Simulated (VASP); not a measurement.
# Ga2AsP (P-4m2) in VASP: a series of runs, part 2 of 2

VASP 6.6.1.

## (4) Relaxation of cell and atoms, PBE

Input file INCAR:

```
  PREC = Accurate
  ENCUT = 600
  EDIFF = 1E-6
  ISMEAR = 0
  SIGMA = 0.1
  LREAL = False
  LASPH = True
  NELM = 100
  ALGO = Normal
  ISIF = 3
  LWAVE = False
  LCHARG = False
  GGA = PE
  IBRION = 2
  NSW = 90
  EDIFFG = -0.04
```

Input file KPOINTS:

```
regular mesh
0
Gamma
  4 4 4
```

Input file POSCAR:

```
Ga2AsP
1.0
    3.8547260200      0.0000000000      0.0000000000
    0.0000000000      3.8547260200      0.0000000000
    0.0000000000      0.0000000000      5.4514058200
Ga P As
2 1 1
Direct
    0.5000000000      0.0000000000      0.7500000000
    0.0000000000      0.5000000000      0.2500000000
    0.5000000000      0.5000000000      0.5000000000
    0.0000000000      0.0000000000      0.0000000000
```

Potentials or basis: VASP PAW PBE potentials, release 64 (Ga_d, P, As).

The run is started by

```sh
cat potpaw_PBE.64/Ga_d/POTCAR potpaw_PBE.64/P/POTCAR potpaw_PBE.64/As/POTCAR > POTCAR
mpirun -np 1 vasp_std > vasp.out
```

OUTCAR:

```text
PREC = Accurate
   ENCUT = 600
   EDIFF = 1E-6
   ISMEAR = 0
   LREAL = False
   LASPH = True
   NELM = 100
   ISIF = 3
   GGA = PE
   IBRION = 2
   NSW = 90
   EDIFFG = -0.04

 ion  position               nearest neighbor table
   1  0.500  0.000  0.750-   3 2.36   4 2.36   3 2.36   4 2.36
   2  0.000  0.500  0.250-   3 2.36   4 2.36   4 2.36   3 2.36
   3  0.500  0.500  0.500-   1 2.36   2 2.36   1 2.36   2 2.36
   4  0.000  0.000  0.000-   1 2.36   2 2.36   2 2.36   1 2.36

  LATTYP: Found a simple tetragonal cell.
 ALAT       =     3.8547260200
 C/A-ratio  =     1.4142135632

  Lattice vectors:

 A1 = (   3.8547260200,   0.0000000000,   0.0000000000)
 A2 = (   0.0000000000,   3.8547260200,   0.0000000000)
 A3 = (   0.0000000000,   0.0000000000,   5.4514058200)

Analysis of symmetry for initial positions (statically):
=====================================================================
 Subroutine PRICEL returns:
 Original cell was already a primitive cell.

 Routine SETGRP: Setting up the symmetry group for a
 simple tetragonal supercell.

 Subroutine GETGRP returns: Found  8 space group operations
 (whereof  8 operations were pure point group operations)
 out of a pool of 16 trial point group operations.

The static configuration has the point symmetry D_2d.

Analysis of symmetry for dynamics (positions and initial velocities):
=====================================================================
 Subroutine PRICEL returns:
 Original cell was already a primitive cell.

 Routine SETGRP: Setting up the symmetry group for a
 simple tetragonal supercell.

 Subroutine GETGRP returns: Found  8 space group operations
 (whereof  8 operations were pure point group operations)
 out of a pool of 16 trial point group operations.

The dynamic configuration has the point symmetry D_2d.

 Subroutine INISYM returns: Found  8 space group operations
 (whereof  8 operations are pure point group operations),
 and found     1 'primitive' translations

----------------------------------------------------------------------------------------

                                     Primitive cell

  volume of cell :      81.0020

  direct lattice vectors                    reciprocal lattice vectors
     3.854726020  0.000000000  0.000000000     0.259421810  0.000000000  0.000000000
     0.000000000  3.854726020  0.000000000     0.000000000  0.259421810  0.000000000
     0.000000000  0.000000000  5.451405820     0.000000000  0.000000000  0.183438921

  length of vectors
     3.854726020  3.854726020  5.451405820     0.259421810  0.259421810  0.183438921

  position of ions in fractional coordinates (direct lattice)
     0.500000000  0.000000000  0.750000000
     0.000000000  0.500000000  0.250000000
     0.500000000  0.500000000  0.500000000
     0.000000000  0.000000000  0.000000000

  ion indices of the primitive-cell ions
   primitive index   ion index
                 1           1
                 2           2
                 3           3
                 4           4

----------------------------------------------------------------------------------------

 KPOINTS: regular mesh

Automatic generation of k-mesh.
 Grid dimensions read from file:
 generate k-points for:    4    4    4

 Generating k-lattice:

  Cartesian coordinates                     Fractional coordinates (reciprocal lattice)
     0.064855452  0.000000000  0.000000000     0.250000000  0.000000000  0.000000000
     0.000000000  0.064855452  0.000000000     0.000000000  0.250000000  0.000000000
     0.000000000  0.000000000  0.045859730     0.000000000  0.000000000  0.250000000

  Length of vectors
     0.064855452  0.064855452  0.045859730

  Shift w.r.t. Gamma in fractional coordinates (k-lattice)
     0.000000000  0.000000000  0.000000000

 Subroutine IBZKPT returns following result:
 ===========================================

 Found     18 irreducible k-points:

 Following reciprocal coordinates:
            Coordinates               Weight
  0.000000  0.000000  0.000000      1.000000
  0.250000  0.000000  0.000000      4.000000
  0.500000  0.000000  0.000000      2.000000
  0.250000  0.250000  0.000000      4.000000
  0.500000  0.250000  0.000000      4.000000
  0.500000  0.500000  0.000000      1.000000
[... 10 lines left out ...]
  0.500000  0.250000  0.500000      4.000000
  0.500000  0.500000  0.500000      1.000000
   k-points           NKPTS =     18   k-points in BZ     NKDIM =     18   number of bands    NBANDS=     22
   number of dos      NEDOS =    301   number of ions     NIONS =      4
   total plane-waves  NPLWV =  49152
   dimension x,y,z NGX =    32 NGY =   32 NGZ =   48
   dimension x,y,z NGXF=    64 NGYF=   64 NGZF=   96
   ions per type =               2   1   1
   NGX,Y,Z   is equivalent  to a cutoff of  13.80, 13.80, 14.64 a.u.
   NGXF,Y,Z  is equivalent  to a cutoff of  27.60, 27.60, 29.28 a.u.
 SYSTEM =  unknown system
   PREC   = accura    normal or accurate (medium, high low for compatibility)
   ISTART =      0    job   : 0-new  1-cont  2-samecut
   ICHARG =      2    charge: 1-file 2-atom 10-const
   ISPIN  =      1    spin polarized calculation?
   LNONCOLLINEAR =      F non collinear calculations
   LSORBIT =      F    spin-orbit coupling
   LASPH  =      T    aspherical Exc in radial PAW
   ENCUT  =  600.0 eV  44.10 Ry    6.64 a.u.   7.70  7.70 10.89*2*pi/ulx,y,z
   NELM   =    100;   NELMIN=  2; NELMDL= -5     # of ELM steps
   EDIFF  = 0.1E-05   stopping-criterion for ELM
   LREAL  =      F    real-space projection
   EDIFFG = -.4E-01   stopping-criterion for IOM
   NSW    =     90    number of steps for IOM
   IBRION =      2    ionic relax: 0-MD 1-quasi-New 2-CG
   NFREE  =      1    steps in history (QN), initial steepest desc. (CG)
   ISIF   =      3    stress and relaxation
   ISYM   =      2    0-nonsym 1-usesym 2-fastsym
   POTIM  = 0.5000    time-step for ionic-motion
   TEBEG  =    0.0;   TEEND  =   0.0 temperature during run
   PSTRESS=    0.0 pullay stress
   NELECT =      36.0000    total number of electrons
   NUPDOWN=      -1.0000    fix difference up-down
   EMIN   =  10.00;   EMAX   =-10.00  energy-range for DOS
   EFERMI =   0.00;   METHOD = LEGACY
   ISMEAR =     0;   SIGMA  =   0.10  broadening in eV -4-tet -1-fermi 0-gaus
   EFERMI_NEDOS =   21; number of points for ismear=-14 and -15
   IALGO  =     38    algorithm
   IMIX   =      4    mixing-type and parameters
     AMIX     =   0.40;   BMIX     =  1.00
     AMIX_MAG =   1.60;   BMIX_MAG =  1.00
  volume/ion in A,a.u.               =      20.25       136.66
  Fermi-wavevector in a.u.,A,eV,Ry     =   1.249330  2.360891 21.236318  1.560825
  Thomas-Fermi vector in A             =   2.383375
   LORBIT       =      0    0 simple, 1 ext, 2 COOP (PROOUT), +10 PAW based schemes
   GGA     = PE    functional components
   LHFCALC =     F    Hartree Fock is set to
   AEXX    =    0.0000 exact exchange contribution
   IVDW    =     0    specifies the selected vdW correction
   LEPSILON=     F    determine dielectric tensor
   LRPA    =     F    only Hartree local field effects (RPA)
 conjugate gradient relaxation of ions
 non-spin polarized calculation
 Gauss-broadening in eV      SIGMA  =   0.10
  energy-cutoff  :      600.00
  volume of cell :       81.00
 maximum number of plane-waves:      2725
 NGX is ok and might be reduce to    32
   NGX = 15   NGY = 15   NGZ = 21

--------------------------------------- Ionic step        1  -------------------------------------------

 number of electron      36.0000026 magnetization

 Free energy of the ion-electron system (eV)
  ---------------------------------------------------
  ext. energy  EPLUGINS =         0.00000000
  ---------------------------------------------------
  free energy    TOTEN  =       -17.01888434 eV

  energy without entropy =      -17.01888434  energy(sigma->0) =      -17.01888434

 E-fermi :   5.3309     XC(G=0):  -9.9522

 val. band max:        4.8520387902   @ k =   0.0000   0.0000   0.0000
 cond. band min:       6.2836777430   @ k =   0.5000   0.5000   0.0000
 fundamental gap:      1.4316389529
 Fermi energy:         5.3308983278

 k-point     1 :       0.0000    0.0000    0.0000
  band No.  band energies     occupation
      1     -10.1043      2.00000
      2      -9.9676      2.00000
      3      -9.9676      2.00000
      4      -9.9641      2.00000
      5      -9.8987      2.00000
      6      -9.8959      2.00000
[... 588 lines left out ...]
  energy  without entropy=      -17.2551442145  energy(sigma->0) =      -17.25514421

--------------------------------------- Ionic step        5  -------------------------------------------

 number of electron      35.9999999 magnetization

 Free energy of the ion-electron system (eV)
  ---------------------------------------------------
  ext. energy  EPLUGINS =         0.00000000
  ---------------------------------------------------
  free energy    TOTEN  =       -17.25623935 eV

  energy without entropy =      -17.25623935  energy(sigma->0) =      -17.25623935

 E-fermi :   4.3385     XC(G=0):  -9.5226

 val. band max:        3.9400053293   @ k =   0.0000   0.0000   0.0000
 cond. band min:       4.7326937075   @ k =   0.0000   0.0000   0.0000
 fundamental gap:      0.7926883782
 Fermi energy:         4.3384787224

 k-point     1 :       0.0000    0.0000    0.0000
  band No.  band energies     occupation
      1     -10.8255      2.00000
      2     -10.7330      2.00000
      3     -10.7330      2.00000
      4     -10.7257      2.00000
      5     -10.6830      2.00000
      6     -10.6827      2.00000
[... 470 lines left out ...]
  FREE ENERGIE OF THE ION-ELECTRON SYSTEM (eV)
  ---------------------------------------------------
  free  energy   TOTEN  =       -17.2562393488 eV

  energy  without entropy=      -17.2562393484  energy(sigma->0) =      -17.25623935

 reached required accuracy - stopping structural energy minimisation
```

OSZICAR:

```text
N       E                     dE             d eps       ncg     rms          rms(c)
DAV:   1     0.249539617532E+03    0.24954E+03   -0.19386E+04   792   0.267E+03
DAV:   2     0.110131865854E+02   -0.23853E+03   -0.23248E+03   840   0.514E+02
DAV:   3    -0.166278710035E+02   -0.27641E+02   -0.26704E+02   942   0.133E+02
DAV:   4    -0.174770860812E+02   -0.84922E+00   -0.84820E+00   974   0.244E+01
[... 43 lines left out ...]
DAV:   2    -0.172567169492E+02   -0.63064E-04   -0.18829E-02  1120   0.158E+00    0.146E-01
DAV:   3    -0.172562690610E+02    0.44789E-03   -0.11763E-03  1154   0.451E-01    0.374E-02
DAV:   4    -0.172562399852E+02    0.29076E-04   -0.22654E-04   912   0.176E-01    0.106E-02
DAV:   5    -0.172562392711E+02    0.71407E-06   -0.15447E-05  1076   0.418E-02    0.371E-03
DAV:   6    -0.172562393488E+02   -0.77667E-07   -0.25865E-06   594   0.180E-02
   5 F= -.17256239E+02 E0= -.17256239E+02  d E =-.759644E-02
```

Wall time 3.4 min (1 thread of Intel Xeon 8259CL, shared host); peak memory 0.24 GiB.

Results:

```
Free energy                           : -17.2562 eV
Relaxed volume                        : 22.27 Å³/atom
Relaxed cell                          : a = 3.993 Å, b = 3.993 Å, c = 5.586 Å, α = 90.00°, β = 90.00°, γ = 90.00°
Space group after relaxing (to 0.1 Å) : P-4m2 (No. 115)
Energy gained by relaxing             : 59.3 meV/atom
Ionic steps                           : 5
Pressure after relaxing               : 0.0 GPa
Band gap on the k mesh                : 0.79 eV
```

Forces in eV/Å, atoms in the order of the input:
```
Ga   0.000  0.000  0.002
Ga   0.000  0.000 -0.002
P    0.000  0.000  0.000
As   0.000  0.000  0.000
```

Step by step:
| step | energy change (eV) | largest force (eV/Å) | pressure (GPa) | volume (Å³) |
| --- | --- | --- | --- | --- |
| 1 | 0.0000 | 0.8831 | 8.34 | 81.00 |
| 2 | -0.1849 | 0.0764 | -3.14 | 93.99 |
| 3 | -0.2298 | 0.2895 | -0.31 | 89.61 |
| 4 | -0.2363 | 0.1055 | -0.11 | 89.26 |
| 5 | -0.2374 | 0.0025 | 0.03 | 89.06 |

Final structure:
```cif
data_structure
_symmetry_space_group_name_H-M 'P 1'
_symmetry_Int_Tables_number 1
_cell_length_a 3.9929
_cell_length_b 3.9929
_cell_length_c 5.5862
_cell_angle_alpha 90.000
_cell_angle_beta 90.000
_cell_angle_gamma 90.000
_cell_volume 89.06
loop_
_atom_site_label
_atom_site_type_symbol
_atom_site_fract_x
_atom_site_fract_y
_atom_site_fract_z
_atom_site_occupancy
Ga1 Ga 0.50000 0.00000 0.74077 1
Ga2 Ga 0.00000 0.50000 0.25923 1
P1 P 0.50000 0.50000 0.50000 1
As1 As 0.00000 0.00000 0.00000 1
```

A k mesh can miss the band edges.

## (5) Overview

| task | cell | cutoff (eV) | gap on the mesh (eV) | pressure (GPa) | largest force (eV/Å) |
| --- | --- | --- | --- | --- | --- |
| single point | a = 3.855, b = 3.855, c = 5.451 Å, 4 atoms, atomic positions A | 520 | 1.43 | 8.4 | 0.88 |
| single point | a = 3.995, b = 3.995, c = 5.574 Å, 4 atoms, atomic positions B | 520 | 0.79 | 0.1 | 0.01 |
| relaxation of cell and atoms | relaxed from a = 3.855, b = 3.855, c = 5.451 Å, 4 atoms, atomic positions A | 600 | 0.79 | 0.0 | - |

Alike in all rows: level PBE; potentials or basis VASP PAW PBE potentials, release 64 (Ga_d, P, As); no spin polarisation; k mesh 4 × 4 × 4; smearing gaussian 0.1 eV.

Caveats: the cell stands under pressure (at least some runs).

Absolute energies hang on the potentials; compare differences alone.
